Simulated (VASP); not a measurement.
Co, 2 atoms in the cell. It takes space group P6_3/mmc (No. 194, hexagonal). The conventional cell has a = 2.352 Å, b = 2.352 Å, c = 3.802 Å, α = 90.00°, β = 90.00°, γ = 120.00°. Co (site symmetry -6m2) has 12 Co at 2.34 to 2.35 Å within 3.1 Å. 

```yaml
Program: VASP 6.6.1
Task: single point
Functional: PBEsol
Potentials_or_basis: VASP PAW PBE potentials, release 64 (Co)
Cutoff: 520 eV
k_mesh: 24 × 24 × 13
Occupations: fermi-dirac, width 0.05 eV
Spin: collinear spin, ferromagnetic start
Starting_moments: "[1.634, 1.634] μB"
Dipole_correction: no
Further_INCAR_settings: ALGO = Normal; EDIFF = 1e-07; NBANDS = 20
```

Potentials or basis: VASP PAW PBE potentials, release 64 (Co).

Launch:

```bash
$ cat potpaw_PBE.64/Co/POTCAR > POTCAR
$ mpirun -np 1 vasp_std > vasp.out
```

Hardware: 1 thread of Intel Xeon 8481C, with other jobs on the host.

**Question.** Estimate the wall time of this run.

**Answer.** Wall time 4.9 min on 1 thread of Intel Xeon 8481C, with other jobs on the host, peak memory 0.32 GiB. Counts: scf iterations 16, k points 427.
